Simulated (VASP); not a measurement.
# MgS (P6_3/mmc) in VASP: a series of runs

Aim: see how the results for MgS move with the level of theory and the settings. Levels: PBEsol, PBE. Tasks: single point.

All numbers are computed with VASP 6.6.1; they aren't measurements. Logs are shortened: lines on timing, memory, paths and dates and some standing lists are left out, and cuts for length are marked.

## 1. The cell of the first run

It takes space group P6_3/mmc (No. 194, hexagonal). Conventional cell: a = 3.645 Å, b = 3.645 Å, c = 6.147 Å, α = 90.00°, β = 90.00°, γ = 120.00°. Mg (site symmetry -3m) has 6 S at 2.61 Å and 2 Mg at 3.07 Å within 3.4 Å. Within 3.4 Å of S (site symmetry -6m2) lie 6 Mg at 2.61 Å.

## 2. Single point, PBEsol

File INCAR:

```
PREC     = Accurate       # precision mode
ENCUT    = 600            # plane-wave cutoff, eV
EDIFF    = 1E-6           # SCF threshold, eV
ISMEAR   = 0              # smearing method
SIGMA    = 0.01           # smearing width, eV
LREAL    = F              # projectors in reciprocal space
LASPH    = T              # aspherical terms in the spheres
NELM     = 120            # most SCF steps
ALGO     = Normal         # electronic algorithm
ISIF     = 2              # what is computed and relaxed
LWAVE    = F              # write WAVECAR
LCHARG   = F              # write CHGCAR
GGA      = PS             # functional
NBANDS   = 16             # bands
GGA_COMPAT= F
```

File KPOINTS:

```
Automatic mesh
0
Gamma
  3 3 2
```

File POSCAR:

```
MgS
1.0
    3.6454348056      0.0000000000      0.0000000000
   -1.8227174028      3.1570391495      0.0000000000
    0.0000000000      0.0000000000      6.1473560907
Mg S
2 2
Direct
    0.0000000000      0.0000000000      0.0000000000
    0.0000000000      0.0000000000      0.5000000000
    0.3333333333      0.6666666667      0.2500000000
    0.6666666667      0.3333333333      0.7500000000
```

Potentials or basis: VASP PAW PBE potentials, release 64 (Mg, S).

Started as:

```
$ cat potpaw_PBE.64/Mg/POTCAR potpaw_PBE.64/S/POTCAR > POTCAR
$ mpirun -np 1 vasp_std > vasp.out
```

OUTCAR:

```text
PREC = Accurate
   ENCUT = 600
   EDIFF = 1E-6
   ISMEAR = 0
   LREAL = F
   LASPH = T
   NELM = 120
   ISIF = 2
   GGA = PS

 ion  position               nearest neighbor table
   1  0.000  0.000  0.000-   3 2.61   4 2.61   4 2.61   3 2.61   4 2.61   3 2.61   2 3.07   2 3.07

   2  0.000  0.000  0.500-   3 2.61   4 2.61   4 2.61   3 2.61   4 2.61   3 2.61   1 3.07   1 3.07

   3  0.333  0.667  0.250-   1 2.61   2 2.61   1 2.61   2 2.61   1 2.61   2 2.61
   4  0.667  0.333  0.750-   1 2.61   2 2.61   1 2.61   2 2.61   1 2.61   2 2.61

  LATTYP: Found a hexagonal cell.
 ALAT       =     3.6454348056
 C/A-ratio  =     1.6863162883

  Lattice vectors:

 A1 = (   3.6454348056,   0.0000000000,   0.0000000000)
 A2 = (  -1.8227174028,   3.1570391495,   0.0000000000)
 A3 = (   0.0000000000,   0.0000000000,   6.1473560907)

Analysis of symmetry for initial positions (statically):
=====================================================================
 Subroutine PRICEL returns:
 Original cell was already a primitive cell.

 Routine SETGRP: Setting up the symmetry group for a
 hexagonal supercell.

 Subroutine GETGRP returns: Found 24 space group operations
 (whereof 12 operations were pure point group operations)
 out of a pool of 24 trial point group operations.

The static configuration has the point symmetry D_3d.
 The point group associated with its full space group is D_6h.

Analysis of symmetry for dynamics (positions and initial velocities):
=====================================================================
 Subroutine PRICEL returns:
 Original cell was already a primitive cell.

 Routine SETGRP: Setting up the symmetry group for a
 hexagonal supercell.

 Subroutine GETGRP returns: Found 24 space group operations
 (whereof 12 operations were pure point group operations)
 out of a pool of 24 trial point group operations.

The dynamic configuration has the point symmetry D_3d.
 The point group associated with its full space group is D_6h.

 Subroutine INISYM returns: Found 24 space group operations
 (whereof 12 operations are pure point group operations),
 and found     1 'primitive' translations

----------------------------------------------------------------------------------------

                                     Primitive cell

  volume of cell :      70.7486

  direct lattice vectors                    reciprocal lattice vectors
[... 74 lines left out ...]
   EDIFFG = 0.1E-04   stopping-criterion for IOM
   NSW    =      0    number of steps for IOM
   IBRION =     -1    ionic relax: 0-MD 1-quasi-New 2-CG
   NFREE  =      0    steps in history (QN), initial steepest desc. (CG)
   ISIF   =      2    stress and relaxation
   ISYM   =      2    0-nonsym 1-usesym 2-fastsym
   POTIM  = 0.5000    time-step for ionic-motion
   TEBEG  =    0.0;   TEEND  =   0.0 temperature during run
   PSTRESS=    0.0 pullay stress
   NELECT =      16.0000    total number of electrons
   NUPDOWN=      -1.0000    fix difference up-down
   EMIN   =  10.00;   EMAX   =-10.00  energy-range for DOS
   EFERMI =   0.00;   METHOD = LEGACY
   ISMEAR =     0;   SIGMA  =   0.01  broadening in eV -4-tet -1-fermi 0-gaus
   EFERMI_NEDOS =   21; number of points for ismear=-14 and -15
   IALGO  =     38    algorithm
   IMIX   =      4    mixing-type and parameters
     AMIX     =   0.40;   BMIX     =  1.00
     AMIX_MAG =   1.60;   BMIX_MAG =  1.00
  volume/ion in A,a.u.               =      17.69       119.36
  Fermi-wavevector in a.u.,A,eV,Ry     =   0.997414  1.884840 13.535556  0.994835
  Thomas-Fermi vector in A             =   2.129569
   LORBIT       =      0    0 simple, 1 ext, 2 COOP (PROOUT), +10 PAW based schemes
   GGA     = PS    functional components
   LHFCALC =     F    Hartree Fock is set to
   AEXX    =    0.0000 exact exchange contribution
   IVDW    =     0    specifies the selected vdW correction
   LEPSILON=     F    determine dielectric tensor
   LRPA    =     F    only Hartree local field effects (RPA)
 non-spin polarized calculation
 Gauss-broadening in eV      SIGMA  =   0.01
  energy-cutoff  :      600.00
  volume of cell :       70.75
 maximum number of plane-waves:      2376
 NGX is ok and might be reduce to    30
   NGX = 15   NGY = 15   NGZ = 25

 number of electron      16.0000000 magnetization

 Free energy of the ion-electron system (eV)
  ---------------------------------------------------
  ext. energy  EPLUGINS =         0.00000000
  ---------------------------------------------------
  free energy    TOTEN  =       -17.77381877 eV

  energy without entropy =      -17.77381877  energy(sigma->0) =      -17.77381877

 E-fermi :   3.7973     XC(G=0):  -9.7909

 val. band max:        3.7131316616   @ k =   0.0000   0.0000   0.0000
 cond. band min:       6.9962602947   @ k =   0.3333   0.3333   0.0000
 fundamental gap:      3.2831286331
 Fermi energy:         3.7972535961

 k-point     1 :       0.0000    0.0000    0.0000
  band No.  band energies     occupation
      1      -9.0002      2.00000
      2      -7.7699      2.00000
      3      -1.3218      2.00000
      4       3.2203      2.00000
      5       3.2203      2.00000
      6       3.4713      2.00000
[... 91 lines left out ...]
      3       0.0061      2.00000
      4       0.0061      2.00000
      5       0.0254      2.00000
      6       0.0254      2.00000
[... 8 lines left out ...]
     15      13.0260      0.00000
     16      13.0260      0.00000

------------------------ aborting loop because EDIFF is reached ----------------------------------------

  FORCE on cell =-STRESS in cart. coord.  units (eV):
  Direction    XX          YY          ZZ          XY          YZ          ZX
  --------------------------------------------------------------------------------------
  -------------------------------------------------------------------------------------
  Total        0.2499085      0.2499085     -0.6984458      0.0000000     -0.0000000      0.0000000
  in kB        5.6594453      5.6594453    -15.8170541      0.0000000     -0.0000000      0.0000000
  external PRESSURE =      -1.4993879 kB  Pullay stress =       0.0000000 kB

 VOLUME and BASIS-vectors are now :
 -----------------------------------------------------------------------------
  energy-cutoff  :      600.00
  volume of cell :       70.75
      direct lattice vectors                 reciprocal lattice vectors
     3.645434806  0.000000000  0.000000000     0.274315700  0.158376243  0.000000000
    -1.822717403  3.157039150  0.000000000     0.000000000  0.316752486  0.000000000
     0.000000000  0.000000000  6.147356091     0.000000000  0.000000000  0.162671559

 POSITION                                       TOTAL-FORCE (eV/Angst)
 -----------------------------------------------------------------------------------
      0.00000      0.00000      0.00000        -0.000000      0.000000     -0.000000
      0.00000      0.00000      3.07368        -0.000000      0.000000     -0.000000
     -0.00000      2.10469      1.53684        -0.000000     -0.000000      0.000000
      1.82272      1.05235      4.61052         0.000000     -0.000000      0.000000
 -----------------------------------------------------------------------------------
    total drift:                               -0.000000      0.000000     -0.000000

  FREE ENERGIE OF THE ION-ELECTRON SYSTEM (eV)
  ---------------------------------------------------
  free  energy   TOTEN  =       -17.7738187665 eV

  energy  without entropy=      -17.7738187665  energy(sigma->0) =      -17.77381877
```

Wall time 13 s (1 thread of Intel Xeon Platinum 8375C at 2.90GHz (Ice Lake), shared host); peak memory 0.19 GiB.

Results:

```yaml
Free_energy: -17.7738 eV
Pressure: -0.1 GPa
Band_gap_on_the_k_mesh: 3.28 eV, indirect (least direct gap 3.40 eV)
```

Caveat: the k points lie up to 0.66 Å⁻¹ apart; the PAW data sets were made with another functional, which shifts forces and pressure a little. As with any semilocal functional, this PBEsol gap is likely too small.

## 3. Single point, PBE

File INCAR:

```
PREC = Accurate
ENCUT = 600
EDIFF = 1E-6
ISMEAR = 0
SIGMA = 0.01
LREAL = False
LASPH = True
NELM = 120
ALGO = Normal
ISIF = 2
LWAVE = False
LCHARG = True
GGA = PE
LELF = True
LVHAR = True
NBANDS = 16
GGA_COMPAT = False
```

File KPOINTS:

```
Automatic mesh
0
Gamma
  6 6 2
```

POSCAR is that of step 2.

Potentials or basis: VASP PAW PBE potentials, release 64 (Mg, S).

Started as:

```
$ cat potpaw_PBE.64/Mg/POTCAR potpaw_PBE.64/S/POTCAR > POTCAR
$ mpirun -np 1 vasp_std > vasp.out
```

OUTCAR:

```text
PREC = Accurate
   ENCUT = 600
   EDIFF = 1E-6
   ISMEAR = 0
   LREAL = False
   LASPH = True
   NELM = 120
   ISIF = 2
   GGA = PE

 ion  position               nearest neighbor table
   1  0.000  0.000  0.000-   3 2.61   4 2.61   4 2.61   3 2.61   4 2.61   3 2.61   2 3.07   2 3.07

   2  0.000  0.000  0.500-   3 2.61   4 2.61   4 2.61   3 2.61   4 2.61   3 2.61   1 3.07   1 3.07

   3  0.333  0.667  0.250-   1 2.61   2 2.61   1 2.61   2 2.61   1 2.61   2 2.61
   4  0.667  0.333  0.750-   1 2.61   2 2.61   1 2.61   2 2.61   1 2.61   2 2.61

[... 456 lines left out ...]
  Direction    XX          YY          ZZ          XY          YZ          ZX
  --------------------------------------------------------------------------------------
  -------------------------------------------------------------------------------------
  Total        0.4426439      0.4426439      0.4047070      0.0000000     -0.0000000      0.0000000
  in kB       10.0241461     10.0241461      9.1650242      0.0000000     -0.0000000      0.0000000
  external PRESSURE =       9.7377722 kB  Pullay stress =       0.0000000 kB

 VOLUME and BASIS-vectors are now :
 -----------------------------------------------------------------------------
  energy-cutoff  :      600.00
  volume of cell :       70.75
      direct lattice vectors                 reciprocal lattice vectors
     3.645434806  0.000000000  0.000000000     0.274315700  0.158376243  0.000000000
    -1.822717403  3.157039150  0.000000000     0.000000000  0.316752486  0.000000000
     0.000000000  0.000000000  6.147356091     0.000000000  0.000000000  0.162671559

 POSITION                                       TOTAL-FORCE (eV/Angst)
 -----------------------------------------------------------------------------------
      0.00000      0.00000      0.00000         0.000000      0.000000     -0.000000
      0.00000      0.00000      3.07368         0.000000      0.000000     -0.000000
     -0.00000      2.10469      1.53684         0.000000     -0.000000      0.000000
      1.82272      1.05235      4.61052        -0.000000      0.000000      0.000000
 -----------------------------------------------------------------------------------
    total drift:                               -0.000000      0.000000     -0.000000

  FREE ENERGIE OF THE ION-ELECTRON SYSTEM (eV)
  ---------------------------------------------------
  free  energy   TOTEN  =       -16.8970658503 eV

  energy  without entropy=      -16.8970658503  energy(sigma->0) =      -16.89706585
```

Wall time 23 s (1 thread of Intel Xeon Platinum 8375C at 2.90GHz (Ice Lake), shared host); peak memory 0.2 GiB.

Results:

- Free energy: -16.8971 eV
- Pressure: 1.0 GPa
- Band gap on the k mesh: 3.40 eV, indirect (least direct gap 3.53 eV)

Caveat: the k points lie up to 0.51 Å⁻¹ apart.
